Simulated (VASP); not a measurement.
# HfS2 in VASP: single point with PBE

Aim: the single point of HfS2 with PBE.

All numbers are computed with VASP 6.6.1; they aren't measurements. Logs are shortened: lines on timing, memory, paths and dates and some standing lists are left out, and cuts for length are marked.

## Step 1: The cell of the first run

The cell holds a slab with vacuum, 3 atoms: a = 3.664 Å, b = 3.664 Å, c = 23.700 Å, α = 90.00°, β = 90.00°, γ = 120.00°.

## Step 2: Single point, PBE

INCAR

```
SYSTEM = HfS2
PREC = Accurate
ENCUT = 400
EDIFF = 1E-6
ISMEAR = 0
SIGMA = 0.04
LREAL = .False.
LASPH = .True.
NELM = 120
ALGO = Normal
ISIF = 2
LWAVE = .False.
LCHARG = .False.
LDIPOL = .True.
IDIPOL = 3
DIPOL = 0.5 0.5 0.381
GGA = PE
NBANDS = 18
GGA_COMPAT = .False.
NELMDL = -8
```

KPOINTS

```
Automatic mesh
0
Gamma
  12 12 1
  0 0 0
```

POSCAR

```
HfS2
1.0
    3.6643476909      0.0000000000      0.0000000000
   -1.8321738454      3.1734181887      0.0000000000
    0.0000000000      0.0000000000     23.7000000000
S Hf
2 1
Direct
    0.3333333333      0.6666666667      0.3200857493
    0.6666666667      0.3333333333      0.4409958800
    0.0000000000      0.0000000000      0.3805360383
```

Potentials or basis: VASP PAW PBE potentials, release 64 (S, Hf_pv).

The run is started by

```sh
cat potpaw_PBE.64/S/POTCAR potpaw_PBE.64/Hf_pv/POTCAR > POTCAR
mpirun -np 1 vasp_std > vasp.out
```

OUTCAR:

```text
SYSTEM = HfS2
   PREC = Accurate
   ENCUT = 400
   EDIFF = 1E-6
   ISMEAR = 0
   LREAL = .False.
   LASPH = .True.
   NELM = 120
   ISIF = 2
   GGA = PE
   NELMDL = -8

 ion  position               nearest neighbor table
   1  0.333  0.667  0.320-   3 2.56   3 2.56   3 2.56
   2  0.667  0.333  0.441-   3 2.56   3 2.56   3 2.56
   3  0.000  0.000  0.381-   1 2.56   1 2.56   1 2.56   2 2.56   2 2.56   2 2.56

  LATTYP: Found a hexagonal cell.
 ALAT       =     3.6643476909
 C/A-ratio  =     6.4677268641

  Lattice vectors:

 A1 = (   3.6643476909,   0.0000000000,   0.0000000000)
 A2 = (  -1.8321738454,   3.1734181887,   0.0000000000)
 A3 = (   0.0000000000,   0.0000000000,  23.7000000000)

Analysis of symmetry for initial positions (statically):
=====================================================================
 Subroutine PRICEL returns:
 Original cell was already a primitive cell.

 Routine SETGRP: Setting up the symmetry group for a
 hexagonal supercell.

 Subroutine GETGRP returns: Found 12 space group operations
 (whereof  6 operations were pure point group operations)
 out of a pool of 24 trial point group operations.

The static configuration has the point symmetry C_3v.
 The point group associated with its full space group is D_3d.

Analysis of symmetry for dynamics (positions and initial velocities):
=====================================================================
 Subroutine PRICEL returns:
 Original cell was already a primitive cell.

 Routine SETGRP: Setting up the symmetry group for a
 hexagonal supercell.

 Subroutine GETGRP returns: Found 12 space group operations
 (whereof  6 operations were pure point group operations)
 out of a pool of 24 trial point group operations.

The dynamic configuration has the point symmetry C_3v.
 The point group associated with its full space group is D_3d.

 Subroutine INISYM returns: Found 12 space group operations
 (whereof  6 operations are pure point group operations),
 and found     1 'primitive' translations

----------------------------------------------------------------------------------------

                                     Primitive cell

  volume of cell :     275.5956

  direct lattice vectors                    reciprocal lattice vectors
     3.664347691  0.000000000  0.000000000     0.272899868  0.157558812  0.000000000
    -1.832173845  3.173418189  0.000000000     0.000000000  0.315117624  0.000000000
     0.000000000  0.000000000 23.700000000     0.000000000  0.000000000  0.042194093

  length of vectors
     3.664347691  3.664347691 23.700000000     0.315117624  0.315117624  0.042194093

  position of ions in fractional coordinates (direct lattice)
     0.333333333  0.666666667  0.320085749
     0.666666667  0.333333333  0.440995880
     0.000000000  0.000000000  0.380536038

  ion indices of the primitive-cell ions
   primitive index   ion index
                 1           1
                 2           2
                 3           3

----------------------------------------------------------------------------------------

 KPOINTS: Automatic mesh

Automatic generation of k-mesh.
 Grid dimensions read from file:
 generate k-points for:   12   12    1

 Generating k-lattice:

  Cartesian coordinates                     Fractional coordinates (reciprocal lattice)
     0.022741656  0.013129901  0.000000000     0.083333333 -0.000000000  0.000000000
     0.000000000  0.026259802  0.000000000     0.000000000  0.083333333  0.000000000
     0.000000000  0.000000000  0.042194093     0.000000000  0.000000000  1.000000000

  Length of vectors
     0.026259802  0.026259802  0.042194093

  Shift w.r.t. Gamma in fractional coordinates (k-lattice)
     0.000000000  0.000000000  0.000000000

 Subroutine IBZKPT returns following result:
 ===========================================

 Found     19 irreducible k-points:

 Following reciprocal coordinates:
            Coordinates               Weight
  0.000000  0.000000  0.000000      1.000000
  0.083333  0.000000  0.000000      6.000000
  0.166667  0.000000  0.000000      6.000000
  0.250000  0.000000  0.000000      6.000000
  0.333333 -0.000000  0.000000      6.000000
  0.416667  0.000000  0.000000      6.000000
[... 11 lines left out ...]
  0.333333  0.250000  0.000000     12.000000
  0.333333  0.333333  0.000000      2.000000
   k-points           NKPTS =     19   k-points in BZ     NKDIM =     19   number of bands    NBANDS=     18
   number of dos      NEDOS =    301   number of ions     NIONS =      3
   total plane-waves  NPLWV =  92160
   dimension x,y,z NGX =    24 NGY =   24 NGZ =  160
   dimension x,y,z NGXF=    48 NGYF=   48 NGZF=  320
   ions per type =               2   1
   NGX,Y,Z   is equivalent  to a cutoff of  10.89, 10.89, 11.22 a.u.
   NGXF,Y,Z  is equivalent  to a cutoff of  21.78, 21.78, 22.45 a.u.
 SYSTEM =  HfS2
   PREC   = accura    normal or accurate (medium, high low for compatibility)
   ISTART =      0    job   : 0-new  1-cont  2-samecut
   ICHARG =      2    charge: 1-file 2-atom 10-const
   ISPIN  =      1    spin polarized calculation?
   LNONCOLLINEAR =      F non collinear calculations
   LSORBIT =      F    spin-orbit coupling
   LASPH  =      T    aspherical Exc in radial PAW
   ENCUT  =  400.0 eV  29.40 Ry    5.42 a.u.   5.98  5.98 38.65*2*pi/ulx,y,z
   NELM   =    120;   NELMIN=  2; NELMDL= -8     # of ELM steps
   EDIFF  = 0.1E-05   stopping-criterion for ELM
   LREAL  =      F    real-space projection
[... 7 lines left out ...]
   TEBEG  =    0.0;   TEEND  =   0.0 temperature during run
   PSTRESS=    0.0 pullay stress
   NELECT =      22.0000    total number of electrons
   NUPDOWN=      -1.0000    fix difference up-down
   EMIN   =  10.00;   EMAX   =-10.00  energy-range for DOS
   EFERMI =   0.00;   METHOD = LEGACY
   ISMEAR =     0;   SIGMA  =   0.04  broadening in eV -4-tet -1-fermi 0-gaus
   EFERMI_NEDOS =   21; number of points for ismear=-14 and -15
   IALGO  =     38    algorithm
   IMIX   =      4    mixing-type and parameters
     AMIX     =   0.40;   BMIX     =  1.00
     AMIX_MAG =   1.60;   BMIX_MAG =  1.00
  volume/ion in A,a.u.               =      91.87       619.94
  Fermi-wavevector in a.u.,A,eV,Ry     =   0.704896  1.332060  6.760438  0.496878
  Thomas-Fermi vector in A             =   1.790261
   LORBIT       =      0    0 simple, 1 ext, 2 COOP (PROOUT), +10 PAW based schemes
   GGA     = PE    functional components
   LHFCALC =     F    Hartree Fock is set to
   AEXX    =    0.0000 exact exchange contribution
   IVDW    =     0    specifies the selected vdW correction
   LEPSILON=     F    determine dielectric tensor
   LRPA    =     F    only Hartree local field effects (RPA)
 non-spin polarized calculation
 Gauss-broadening in eV      SIGMA  =   0.04
  energy-cutoff  :      400.00
  volume of cell :      275.60
 maximum number of plane-waves:      5046
 NGX is ok and might be reduce to    24
   NGX = 11   NGY = 11   NGZ = 77

 number of electron      22.0000000 magnetization

 dipolmoment           0.000000      0.000000     -0.001545 electrons x Angstroem

 Free energy of the ion-electron system (eV)
  ---------------------------------------------------
  ext. energy  EPLUGINS =         0.00000000
  ---------------------------------------------------
  free energy    TOTEN  =       -22.92070196 eV

  energy without entropy =      -22.92070196  energy(sigma->0) =      -22.92070196

 E-fermi :  -3.9265     XC(G=0):  -2.7760

 val. band max:       -4.1141033139   @ k =   0.0000   0.0000   0.0000
 cond. band min:      -2.7305201708   @ k =   0.5000   0.0000   0.0000
 fundamental gap:      1.3835831431
 Fermi energy:        -3.9265004738

 k-point     1 :       0.0000    0.0000    0.0000
  band No.  band energies     occupation
      1     -34.7769      2.00000
      2     -34.6668      2.00000
      3     -34.6668      2.00000
      4     -16.8293      2.00000
      5     -15.4354      2.00000
      6      -8.0381      2.00000
[... 10 lines left out ...]
     17       1.6730      0.00000
     18       1.9188      0.00000

 k-point     2 :       0.0833    0.0000    0.0000
  band No.  band energies     occupation
      1     -34.7746      2.00000
      2     -34.6786      2.00000
      3     -34.6695      2.00000
      4     -16.7517      2.00000
      5     -15.4423      2.00000
      6      -7.9540      2.00000
[... 10 lines left out ...]
     17       1.6232      0.00000
     18       2.0932      0.00000

 k-point     3 :       0.1667    0.0000    0.0000
  band No.  band energies     occupation
      1     -34.7686      2.00000
      2     -34.7106      2.00000
      3     -34.6767      2.00000
      4     -16.5335      2.00000
      5     -15.4604      2.00000
      6      -7.7313      2.00000
[... 10 lines left out ...]
     17       2.0491      0.00000
     18       2.4891      0.00000

 k-point     4 :       0.2500    0.0000    0.0000
  band No.  band energies     occupation
      1     -34.7613      2.00000
      2     -34.7528      2.00000
      3     -34.6866      2.00000
      4     -16.2217      2.00000
      5     -15.4782      2.00000
      6      -7.6182      2.00000
[... 10 lines left out ...]
     17       2.6644      0.00000
     18       2.9795      0.00000

 k-point     5 :       0.3333   -0.0000    0.0000
  band No.  band energies     occupation
      1     -34.7972      2.00000
      2     -34.7514      2.00000
      3     -34.6964      2.00000
      4     -15.9139      2.00000
      5     -15.4598      2.00000
      6      -8.0284      2.00000
[... 10 lines left out ...]
     17       2.5504      0.00000
     18       3.5238      0.00000

 k-point     6 :       0.4167    0.0000    0.0000
  band No.  band energies     occupation
      1     -34.8282      2.00000
      2     -34.7453      2.00000
      3     -34.7036      2.00000
      4     -15.7574      2.00000
      5     -15.3488      2.00000
      6      -8.5336      2.00000
[... 10 lines left out ...]
     17       2.5656      0.00000
     18       2.8967      0.00000

 k-point     7 :       0.5000    0.0000    0.0000
  band No.  band energies     occupation
      1     -34.8395      2.00000
      2     -34.7431      2.00000
      3     -34.7062      2.00000
      4     -15.7296      2.00000
      5     -15.2706      2.00000
      6      -8.7366      2.00000
[... 10 lines left out ...]
     17       2.4198      0.00000
     18       3.2395      0.00000

 k-point     8 :       0.0833    0.0833    0.0000
  band No.  band energies     occupation
      1     -34.7705      2.00000
      2     -34.6999      2.00000
      3     -34.6750      2.00000
      4     -16.6036      2.00000
      5     -15.4550      2.00000
      6      -7.7968      2.00000
[... 10 lines left out ...]
     17       1.9399      0.00000
     18       2.3692      0.00000
[... 124 lines left out ...]
     17       3.4606      0.00000
     18       3.7918      0.00000

 k-point    15 :       0.3333    0.1667    0.0000
  band No.  band energies     occupation
      1     -34.8171      2.00000
      2     -34.7435      2.00000
      3     -34.7288      2.00000
      4     -15.6238      2.00000
      5     -15.3923      2.00000
      6      -8.2615      2.00000
[... 10 lines left out ...]
     17       3.1715      0.00000
     18       3.7036      0.00000

 k-point    16 :       0.4167    0.1667    0.0000
  band No.  band energies     occupation
      1     -34.8246      2.00000
      2     -34.7413      2.00000
      3     -34.7337      2.00000
      4     -15.6087      2.00000
      5     -15.3156      2.00000
      6      -8.4232      2.00000
[... 10 lines left out ...]
     17       3.3726      0.00000
     18       3.4564      0.00000

 k-point    17 :       0.2500    0.2500    0.0000
  band No.  band energies     occupation
      1     -34.8064      2.00000
      2     -34.7451      2.00000
      3     -34.7382      2.00000
      4     -15.5323      2.00000
      5     -15.4889      2.00000
      6      -7.9837      2.00000
[... 10 lines left out ...]
     17       3.7936      0.00000
     18       3.9533      0.00000

 k-point    18 :       0.3333    0.2500    0.0000
  band No.  band energies     occupation
      1     -34.8078      2.00000
      2     -34.7579      2.00000
      3     -34.7402      2.00000
      4     -15.4984      2.00000
      5     -15.3822      2.00000
      6      -8.0622      2.00000
[... 10 lines left out ...]
     17       3.7699      0.00000
     18       4.2003      0.00000

 k-point    19 :       0.3333    0.3333    0.0000
  band No.  band energies     occupation
      1     -34.7863      2.00000
      2     -34.7863      2.00000
      3     -34.7392      2.00000
      4     -15.4199      2.00000
      5     -15.4106      2.00000
      6      -7.7689      2.00000
[... 10 lines left out ...]
     17       3.8898      0.00000
     18       5.0247      0.00000

------------------------ aborting loop because EDIFF is reached ----------------------------------------

 vacuum level on the upper side and lower side of the slab       (xc-potential included)        -0.094        -0.072

  FORCE on cell =-STRESS in cart. coord.  units (eV):
  Direction    XX          YY          ZZ          XY          YZ          ZX
  --------------------------------------------------------------------------------------
  -------------------------------------------------------------------------------------
  Total       -0.3473235     -0.3473235      0.0552926     -0.0000000     -0.0000000      0.0000000
  in kB       -2.0191681     -2.0191681      0.3214441     -0.0000000     -0.0000000      0.0000000
  external PRESSURE =      -1.2389640 kB  Pullay stress =       0.0000000 kB

 VOLUME and BASIS-vectors are now :
 -----------------------------------------------------------------------------
  energy-cutoff  :      400.00
  volume of cell :      275.60
      direct lattice vectors                 reciprocal lattice vectors
     3.664347691  0.000000000  0.000000000     0.272899868  0.157558812  0.000000000
    -1.832173845  3.173418189  0.000000000     0.000000000  0.315117624  0.000000000
     0.000000000  0.000000000 23.700000000     0.000000000  0.000000000  0.042194093

 POSITION                                       TOTAL-FORCE (eV/Angst)
 -----------------------------------------------------------------------------------
     -0.00000      2.11561      7.58603         0.000000      0.000000     -0.027999
      1.83217      1.05781     10.45160        -0.000000      0.000000      0.027999
      0.00000      0.00000      9.01870         0.000000      0.000000     -0.000000
 -----------------------------------------------------------------------------------
    total drift:                               -0.000000      0.000000     -0.210289

  FREE ENERGIE OF THE ION-ELECTRON SYSTEM (eV)
  ---------------------------------------------------
  free  energy   TOTEN  =       -22.9207019564 eV

  energy  without entropy=      -22.9207019564  energy(sigma->0) =      -22.92070196

 vacuum level on the upper side and lower side of the slab         2.216         2.238
```

Wall time 66 s (1 thread of Intel Xeon (Emerald Rapids), shared host); peak memory 0.29 GiB.

Results:

```yaml
Free_energy: -22.9207 eV
Largest_force: 0.028 eV/Å
Band_gap_on_the_k_mesh: 1.38 eV (least direct gap 2.10 eV)
```

Forces on the atoms (eV/Å):
```
S    0.000  0.000 -0.028
S    0.000  0.000  0.028
Hf   0.000  0.000  0.000
```

Caveat: spin-orbit coupling is left out, which moves the levels of the heavy elements.
